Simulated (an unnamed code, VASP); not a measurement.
**Two plane-wave programs on Na**

Contents of INCAR:

```
ALGO     = Fast           # electronic algorithm
EDIFF    = 1E-6           # SCF threshold, eV
ENCUT    = 520            # plane-wave cutoff, eV
GGA      = PS             # functional
ISIF     = 2              # what is computed and relaxed
ISMEAR   = 0              # smearing method
LASPH    = T              # aspherical terms in the spheres
LCHARG   = T              # write CHGCAR
LELF     = T              # ELF
LREAL    = F              # projectors in reciprocal space
LVHAR    = T            
LWAVE    = F              # write WAVECAR
NBANDS   = 14             # bands
NELM     = 60             # most SCF steps
PREC     = Accurate       # precision mode
SIGMA    = 0.15           # smearing width, eV
```

File KPOINTS:

```
k-points
0
Gamma
  12 12 8
```

Contents of POSCAR:

```
Na
1.0
    3.7670009976      0.0000000000      0.0000000000
   -1.8835004988      3.2623185600      0.0000000000
    0.0000000000      0.0000000000      6.1540000000
Na
2
Direct
    0.3333333333      0.6666666667      0.2134384140
    0.6666666667      0.3333333333      0.7500000000
```

Input for the unnamed code:

```yaml
crystal:
  lattice:
    - [3.7670009976, 0.0, 0.0]
    - [-1.8835004988, 3.26231856, 0.0]
    - [0.0, 0.0, 6.154]
  atoms:
    - { symbol: Na, position: [0.3333333333, 0.6666666667, 0.213438414] }
    - { symbol: Na, position: [0.6666666667, 0.3333333333, 0.75] }
basis:
  ecutwfc: 420
kpoints:
  mp_grid: { grid: [12, 12, 8] }
hamiltonian:
  xc: pbesol
scf:
  occupations: { method: gaussian, width: 0.15 }
output:
  forces: true
  stress: true
  eigenvalues: true
```

Alike in both runs: task single point; functional PBEsol; k mesh 12 × 12 × 8; occupations gaussian, width 0.15 eV; no spin polarisation.

|  | VASP | unnamed code |
| --- | --- | --- |
| version | VASP 6.6.1 | unnamed code |
| potentials or method | VASP PAW PBE potentials, release 64 (Na_pv) | scalar-relativistic, plane waves, PAW |
| plane-wave cutoff (eV) | 520 | 420 |
| valence electrons in the cell | 14 | 18 |

The unnamed code gave:

| Quantity | Value |
| --- | --- |
| gap on the k mesh at the Fermi level (eV) | none |
| pressure (GPa) | -0.2 |
| rms of the force components (eV/Å) | 0.088 |

Problem. What did VASP give for the same quantities?

Solution. gap on the k mesh at the Fermi level (eV): none; pressure (GPa): -0.3; rms of the force components (eV/Å): 0.088.

VASP's potentials were made for PBE, not for PBEsol. Atom by atom the forces differ by 0.000 eV/Å (rms over components). A gap of «none» marks a metal or a gap that the smearing closes. With one functional, cell and mesh, what is left measures potentials, basis and numerics. VASP's potentials hold 14 valence electrons a cell and the unnamed code's 18, so a difference there can come from the potentials and not from the codes.

Run times:

- unnamed code: 6 s of wall time on 1 thread of an Arm Neoverse V1, started by `dft run input.yaml --threads 1 --pin off --max-ram 2560MiB --backend cpu --events-out ev --progress --plain --runs-dir out`.

Each run was timed once on a host shared with other jobs, which can slow it. A run may also have computed things that aren't shown. The unnamed code was a development build. These times show the scale of the cost.
